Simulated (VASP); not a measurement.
# Pr4O in VASP: further runs

Pr4O is run at these levels: PBE; tasks: relaxation of cell and atoms, single point.

All numbers are computed with VASP 6.6.1; they aren't measurements. Logs are shortened: lines on timing, memory, paths and dates and some standing lists are left out, and cuts for length are marked.

**1. The cell of the first run**

The structure is cubic, space group Pm-3m (No. 221). Conventional cell: a = 5.173 Å, b = 5.173 Å, c = 5.173 Å, α = 90.00°, β = 90.00°, γ = 90.00°. Within 3.4 Å of Pr (site symmetry 4/mmm) lie 2 O at 2.59 Å. Within 4.8 Å of Pr (site symmetry m-3m) lie 12 Pr at 3.66 Å and 8 O at 4.48 Å. O (site symmetry m-3m) has 6 Pr at 2.59 Å within 3.4 Å.

The cell was built from a structure type or drawn by symmetry, and may not be a known phase.

**2. Relaxation of cell and atoms, PBE**

The input, INCAR:

```
PREC = Accurate
ENCUT = 600
EDIFF = 1E-7
ISMEAR = 0
SIGMA = 0.1
LREAL = F
LASPH = T
NELM = 200
ALGO = Normal
ISIF = 3
LWAVE = F
LCHARG = F
GGA = PE
IBRION = 2
NSW = 100
EDIFFG = -0.01
GGA_COMPAT = F
NELMIN = 4
LMAXMIX = 6
```

The input, KPOINTS:

```
Automatic mesh
0
Gamma
  8 8 8
```

The input, POSCAR:

```
Pr4O
1.0
    5.1733183747      0.0000000000      0.0000000000
    0.0000000000      5.1733183747      0.0000000000
    0.0000000000      0.0000000000      5.1733183747
Pr O
4 1
Direct
    0.0000000000      0.5000000000      0.5000000000
    0.5000000000      0.5000000000      0.0000000000
    0.5000000000      0.0000000000      0.5000000000
    0.0000000000      0.0000000000      0.0000000000
    0.5000000000      0.5000000000      0.5000000000
```

Potentials or basis: VASP PAW PBE potentials, release 64 (Pr_3, O), 4f in core.

On the command line:

```console
> cat potpaw_PBE.64/Pr_3/POTCAR potpaw_PBE.64/O/POTCAR > POTCAR
> mpirun -np 1 vasp_std > vasp.out
```

OUTCAR:

```text
PREC = Accurate
   ENCUT = 600
   EDIFF = 1E-7
   ISMEAR = 0
   LREAL = F
   LASPH = T
   NELM = 200
   ISIF = 3
   GGA = PE
   IBRION = 2
   NSW = 100
   EDIFFG = -0.01
   NELMIN = 4

 ion  position               nearest neighbor table
   1  0.000  0.500  0.500-   5 2.59   5 2.59   4 3.66   2 3.66   2 3.66   4 3.66   3 3.66   4 3.66
                             4 3.66   2 3.66   3 3.66   3 3.66   2 3.66   3 3.66
   2  0.500  0.500  0.000-   5 2.59   5 2.59   4 3.66   1 3.66   1 3.66   3 3.66   3 3.66   3 3.66
                             4 3.66   3 3.66   1 3.66   4 3.66   1 3.66   4 3.66
   3  0.500  0.000  0.500-   5 2.59   5 2.59   4 3.66   1 3.66   2 3.66   4 3.66   1 3.66   2 3.66
                             2 3.66   2 3.66   1 3.66   4 3.66   4 3.66   1 3.66
   4  0.000  0.000  0.000-   1 3.66   2 3.66   3 3.66   1 3.66   3 3.66   1 3.66   2 3.66   1 3.66
                             2 3.66   3 3.66   3 3.66   2 3.66
   5  0.500  0.500  0.500-   1 2.59   2 2.59   3 2.59   2 2.59   3 2.59   1 2.59

  LATTYP: Found a simple cubic cell.
 ALAT       =     5.1733183747

  Lattice vectors:

 A1 = (   5.1733183747,   0.0000000000,   0.0000000000)
 A2 = (   0.0000000000,   5.1733183747,   0.0000000000)
 A3 = (   0.0000000000,   0.0000000000,   5.1733183747)

Analysis of symmetry for initial positions (statically):
=====================================================================
 Subroutine PRICEL returns:
 Original cell was already a primitive cell.

 Routine SETGRP: Setting up the symmetry group for a
 simple cubic supercell.

 Subroutine GETGRP returns: Found 48 space group operations
 (whereof 48 operations were pure point group operations)
 out of a pool of 48 trial point group operations.

The static configuration has the point symmetry O_h .

Analysis of symmetry for dynamics (positions and initial velocities):
=====================================================================
 Subroutine PRICEL returns:
 Original cell was already a primitive cell.

 Routine SETGRP: Setting up the symmetry group for a
 simple cubic supercell.

 Subroutine GETGRP returns: Found 48 space group operations
 (whereof 48 operations were pure point group operations)
 out of a pool of 48 trial point group operations.

[... 167 lines left out ...]

 VOLUME and BASIS-vectors are now :
 -----------------------------------------------------------------------------
  energy-cutoff  :      600.00
  volume of cell :      138.45
      direct lattice vectors                 reciprocal lattice vectors
     5.173318375  0.000000000  0.000000000     0.193299528  0.000000000  0.000000000
     0.000000000  5.173318375  0.000000000     0.000000000  0.193299528  0.000000000
     0.000000000  0.000000000  5.173318375     0.000000000  0.000000000  0.193299528

 POSITION                                       TOTAL-FORCE (eV/Angst)
 -----------------------------------------------------------------------------------
      0.00000      2.58666      2.58666         0.000000      0.000000      0.000000
      2.58666      2.58666      0.00000         0.000000      0.000000      0.000000
      2.58666      0.00000      2.58666         0.000000      0.000000      0.000000
      0.00000      0.00000      0.00000         0.000000      0.000000      0.000000
      2.58666      2.58666      2.58666         0.000000      0.000000      0.000000
 -----------------------------------------------------------------------------------
    total drift:                                0.000000     -0.000000      0.000000

  FREE ENERGIE OF THE ION-ELECTRON SYSTEM (eV)
  ---------------------------------------------------
  free  energy   TOTEN  =       -29.2559638569 eV

  energy  without entropy=      -29.2318800461  energy(sigma->0) =      -29.24392195

--------------------------------------- Ionic step        2  -------------------------------------------

 number of electron      49.9999994 magnetization

 Free energy of the ion-electron system (eV)
  ---------------------------------------------------
  ext. energy  EPLUGINS =         0.00000000
  ---------------------------------------------------
  free energy    TOTEN  =       -29.25606373 eV

  energy without entropy =      -29.23188417  energy(sigma->0) =      -29.24397395

 E-fermi :   4.1335     XC(G=0): -10.0545

 val. band max:        4.1169685374   @ k =   0.5000   0.3750   0.0000
 cond. band min:       4.1577062162   @ k =   0.5000   0.3750   0.0000
 fundamental gap:      0.0407376788
 Fermi energy:         4.1334640001

 k-point     1 :       0.0000    0.0000    0.0000
  band No.  band energies     occupation
      1     -32.2224      2.00000
      2     -32.0284      2.00000
      3     -32.0284      2.00000
      4     -31.8748      2.00000
      5     -14.7415      2.00000
      6     -14.7415      2.00000
[... 781 lines left out ...]
     29       5.0507      0.00000
     30       5.4388      0.00000

 [... further k-points ...]

------------------------ aborting loop because EDIFF is reached ----------------------------------------

  FORCE on cell =-STRESS in cart. coord.  units (eV):
  Direction    XX          YY          ZZ          XY          YZ          ZX
  --------------------------------------------------------------------------------------
  -------------------------------------------------------------------------------------
  Total       -0.0291724     -0.0291724     -0.0291724      0.0000000      0.0000000     -0.0000000
  in kB       -0.3366041     -0.3366041     -0.3366041      0.0000000      0.0000000     -0.0000000
  external PRESSURE =      -0.3366041 kB  Pullay stress =       0.0000000 kB

 VOLUME and BASIS-vectors are now :
 -----------------------------------------------------------------------------
  energy-cutoff  :      600.00
  volume of cell :      138.86
      direct lattice vectors                 reciprocal lattice vectors
     5.178304235  0.000000000  0.000000000     0.193113412 -0.000000000  0.000000000
     0.000000000  5.178304235  0.000000000    -0.000000000  0.193113412 -0.000000000
    -0.000000000  0.000000000  5.178304235    -0.000000000 -0.000000000  0.193113412

 POSITION                                       TOTAL-FORCE (eV/Angst)
 -----------------------------------------------------------------------------------
      0.00000      2.58915      2.58915        -0.000000     -0.000000      0.000000
      2.58915      2.58915      0.00000         0.000000     -0.000000      0.000000
      2.58915      0.00000      2.58915         0.000000      0.000000      0.000000
      0.00000      0.00000      0.00000         0.000000     -0.000000      0.000000
      2.58915      2.58915      2.58915        -0.000000      0.000000      0.000000
 -----------------------------------------------------------------------------------
    total drift:                                0.000000     -0.000000      0.000000

  FREE ENERGIE OF THE ION-ELECTRON SYSTEM (eV)
  ---------------------------------------------------
  free  energy   TOTEN  =       -29.2560637267 eV

  energy  without entropy=      -29.2318841677  energy(sigma->0) =      -29.24397395

 reached required accuracy - stopping structural energy minimisation
```

CONTCAR:

```text
Pr4O
   1.00000000000000
     5.1783042350566530    0.0000000000000000    0.0000000000000000
     0.0000000000000000    5.1783042350566530    0.0000000000000000
    -0.0000000000000000    0.0000000000000000    5.1783042350566530
  Pr              O
     4     1
Direct
     0.0000000000000000    0.5000000000000000    0.5000000000000000
     0.5000000000000000    0.5000000000000000    0.0000000000000000
     0.5000000000000000    0.0000000000000000    0.5000000000000000
     0.0000000000000000    0.0000000000000000    0.0000000000000000
     0.5000000000000000    0.5000000000000000    0.5000000000000000

  0.00000000E+00  0.00000000E+00  0.00000000E+00
  0.00000000E+00  0.00000000E+00  0.00000000E+00
  0.00000000E+00  0.00000000E+00  0.00000000E+00
  0.00000000E+00  0.00000000E+00  0.00000000E+00
  0.00000000E+00  0.00000000E+00  0.00000000E+00
```

Wall time 5.3 min (1 thread of Intel Xeon Platinum 8259CL at 2.50GHz (Skylake/Cascade Lake), shared host); peak memory 0.37 GiB.

Results:

| Property | Result |
| --- | --- |
| Free energy | -29.2561 eV |
| Relaxed volume | 27.77 Å³/atom |
| Relaxed cell | a = 5.178 Å, b = 5.178 Å, c = 5.178 Å, α = 90.00°, β = 90.00°, γ = 90.00° |
| Space group after relaxing (to 0.1 Å) | Pm-3m (No. 221) |
| Energy gained by relaxing | 0.0 meV/atom |
| Ionic steps | 2 |
| Pressure after relaxing | 0.0 GPa |
| Band gap on the k mesh | zero (bands 25 and 26 overlap by 2.72 eV) |

Final structure:
```cif
data_structure
_symmetry_space_group_name_H-M 'P 1'
_symmetry_Int_Tables_number 1
_cell_length_a 5.1783
_cell_length_b 5.1783
_cell_length_c 5.1783
_cell_angle_alpha 90.000
_cell_angle_beta 90.000
_cell_angle_gamma 90.000
_cell_volume 138.86
loop_
_atom_site_label
_atom_site_type_symbol
_atom_site_fract_x
_atom_site_fract_y
_atom_site_fract_z
_atom_site_occupancy
Pr1 Pr 0.00000 0.50000 0.50000 1
Pr2 Pr 0.50000 0.50000 0.00000 1
Pr3 Pr 0.50000 0.00000 0.50000 1
Pr4 Pr 0.00000 0.00000 0.00000 1
O1 O 0.50000 0.50000 0.50000 1
```

Caveat: spin-orbit coupling is left out, which moves the levels of the heavy elements; the 4f electrons are frozen in the core, so they carry no moment and show no levels; the run has no spin polarisation.

**3. Relaxation of cell and atoms, PBE**

This run uses another cell than the first one, of 27.75 Å³/atom.

The input, INCAR:

```
  PREC = Accurate
  ENCUT = 600
  EDIFF = 1E-7
  ISMEAR = -1
  SIGMA = 0.15
  LREAL = False
  LASPH = True
  NELM = 200
  ALGO = Normal
  ISIF = 3
  LWAVE = False
  LCHARG = False
  GGA = PE
  IBRION = 2
  NSW = 80
  EDIFFG = -0.001
  GGA_COMPAT = False
  NELMIN = 4
  LMAXMIX = 6
```

KPOINTS is that of step 2.

POSCAR, as its differences from that of step 2:

```diff
@@ -2,5 +2,5 @@
 1.0
-    5.1733183747      0.0000000000      0.0000000000
-    0.0000000000      5.1733183747      0.0000000000
-    0.0000000000      0.0000000000      5.1733183747
+    5.1768299054      0.0000000000      0.0000000000
+    0.0000000000      5.1768299054      0.0000000000
+    0.0000000000      0.0000000000      5.1768299054
 Pr O
```

Potentials or basis: VASP PAW PBE potentials, release 64 (Pr_3, O), 4f in core.

On the command line:

```console
> cat potpaw_PBE.64/Pr_3/POTCAR potpaw_PBE.64/O/POTCAR > POTCAR
> mpirun -np 1 vasp_std > vasp.out
```

It took 6.3 min on 1 thread of Intel Xeon Platinum 8259CL at 2.50GHz (Skylake/Cascade Lake), shared host; peak memory 0.37 GiB.

It converged, with:

```
Free energy                           : -29.4314 eV
Relaxed volume                        : 27.86 Å³/atom
Relaxed cell                          : a = 5.184 Å, b = 5.184 Å, c = 5.184 Å, α = 90.00°, β = 90.00°, γ = 90.00°
Space group after relaxing (to 0.1 Å) : Pm-3m (No. 221)
Energy gained by relaxing             : 0.1 meV/atom
Ionic steps                           : 3
Pressure after relaxing               : 0.0 GPa
Band gap on the k mesh                : zero (bands 25 and 26 overlap by 2.71 eV)
```

The path:
| step | energy change (eV) | largest force (eV/Å) | pressure (GPa) | volume (Å³) |
| --- | --- | --- | --- | --- |
| 1 | 0.0000 | 0.0000 | 0.21 | 138.74 |
| 2 | -0.0003 | 0.0000 | -0.06 | 139.48 |
| 3 | -0.0004 | 0.0000 | 0.00 | 139.30 |

Final structure:
```
CELL_PARAMETERS angstrom
5.18384 0.00000 0.00000
0.00000 5.18384 0.00000
0.00000 0.00000 5.18384
ATOMIC_POSITIONS crystal
Pr 0.00000 0.50000 0.50000
Pr 0.50000 0.50000 0.00000
Pr 0.50000 0.00000 0.50000
Pr 0.00000 0.00000 0.00000
O 0.50000 0.50000 0.50000
```

Levels at points of the mesh, in eV from the Fermi level:
```tsv
k point	band 23	band 24	band 25	band 26	band 27	band 28
(0.00, 0.00, 0.00)	-2.11	-1.51	-1.51	-1.51	1.39	1.39
(0.50, 0.00, 0.00)	-0.89	-0.46	-0.35	0.37	0.37	0.91
(0.50, 0.50, 0.00)	-0.19	-0.19	0.32	0.33	0.33	0.43
(0.50, 0.50, 0.50)	-1.14	-1.14	1.20	1.20	1.20	1.28
```

Caveat: spin-orbit coupling is left out, which moves the levels of the heavy elements; the 4f electrons are frozen in the core, so they carry no moment and show no levels; the run has no spin polarisation. With open d or f shells a metallic result of PBE can be an artefact of self-interaction; +U or a hybrid may open a gap.

**4. Single point, PBE**

This run uses another cell than the first one: it holds 10 atoms, not 5.

The input, INCAR:

```
SYSTEM = Pr4O
ALGO     = Normal         ! electronic algorithm
EDIFF    = 1E-6           ! SCF threshold, eV
ENCUT    = 600            ! plane-wave cutoff, eV
GGA      = PE             ! functional
GGA_COMPAT= .False.      
ISIF     = 2              ! what is computed and relaxed
ISMEAR   = 0              ! smearing method
LASPH    = .True.         ! aspherical terms in the spheres
LCHARG   = .False.        ! write CHGCAR
LMAXMIX  = 6              ! l up to which the mixer works
LREAL    = .False.        ! projectors in reciprocal space
LWAVE    = .False.        ! write WAVECAR
NBANDS   = 61             ! bands
NELM     = 200            ! most SCF steps
PREC     = Accurate       ! precision mode
SIGMA    = 0.2            ! smearing width, eV
```

The input, KPOINTS:

```
k-points
0
Gamma
  4 4 2
  0 0 0
```

The input, POSCAR:

```
Pr4O
1.0
   -5.1725134034     -0.0000063108     -0.0000511341
   -0.0000504823     -0.0000525363     -5.1724272898
   -0.0000134688    -10.3443166968     -0.0000989769
Pr O
8 2
Direct
   -0.0000233727      0.4999733266      0.7500073775
    0.0000209291      0.4999928167      0.2500069573
    0.5000053726     -0.0000192655      0.7499924283
    0.5000227547      0.0000248566      0.2500010025
    0.4999948390      0.5000161712      0.9999999599
    0.4999864369      0.5000128030      0.4999969207
    0.9999985284      0.9999971130      1.0000017977
    0.9999951726      0.9999971524      0.4999949156
    0.4999558027      0.4999770149      0.7499985711
    0.5000435364      0.5000280111      0.2500000694
```

On the command line:

```console
> cat potpaw_PBE.64/Pr_3/POTCAR potpaw_PBE.64/O/POTCAR > POTCAR
> mpirun -np 1 vasp_std > vasp.out
```

It took 10 min on 1 thread of Intel Xeon Platinum 8259CL at 2.50GHz (Skylake/Cascade Lake), shared host; peak memory 0.57 GiB.

The run converged. Its results:

```yaml
Free_energy: -58.6198 eV
Pressure: 0.0 GPa
Band_gap_on_the_k_mesh: zero (bands 50 and 51 overlap by 1.72 eV)
```

Levels at points of the mesh, in eV from the Fermi level:
```
           k point  band 48  band 49  band 50  band 51  band 52  band 53
(0.00, 0.00, 0.00)    -1.48    -0.86    -0.45    -0.32     0.40     0.40
(0.50, 0.00, 0.00)    -0.14    -0.14     0.35     0.37     0.37     0.40
(0.00, 0.50, 0.00)    -0.14    -0.14     0.35     0.37     0.37     0.40
(0.50, 0.50, 0.00)    -0.14     0.35     0.37     0.37     0.47     0.81
(0.00, 0.00, 0.50)    -1.21    -0.89    -0.89    -0.89    -0.89     0.75
(0.50, 0.00, 0.50)    -0.06    -0.03    -0.03     0.18     0.18     0.38
(0.00, 0.50, 0.50)    -0.06    -0.03    -0.03     0.18     0.18     0.38
(0.50, 0.50, 0.50)    -0.81     0.83     0.83     0.93     0.93     0.93
```

Caveat: spin-orbit coupling is left out, which moves the levels of the heavy elements; the 4f electrons are frozen in the core, so they carry no moment and show no levels; the run has no spin polarisation. Spin polarisation is off, so any magnetic state and its effect on volume and gap are missing.

**5. The runs side by side**

```tsv
task	cell	k mesh	smearing	gap on the mesh (eV)	pressure (GPa)	relaxed volume (Å³/atom)
relaxation of cell and atoms	relaxed from a = 5.173 Å, 5 atoms, atomic positions A	8 × 8 × 8	gaussian 0.1 eV	none	0.0	27.77
relaxation of cell and atoms	relaxed from a = 5.177 Å, 5 atoms, atomic positions A	8 × 8 × 8	fermi-dirac 0.15 eV	none	0.0	27.86
single point	a = 5.173, b = 5.172, c = 10.344 Å, 10 atoms, atomic positions B	4 × 4 × 2	gaussian 0.2 eV	none	0.0	-
```

Alike in all rows: level PBE; potentials or basis VASP PAW PBE potentials, release 64 (Pr_3, O), 4f in core; no spin polarisation; cutoff (eV) 600.

Caveats: spin-orbit coupling is left out, which moves the levels of the heavy elements; the 4f electrons are frozen in the core, so they carry no moment and show no levels; the run has no spin polarisation.

Absolute energies hang on the potentials; compare differences alone.
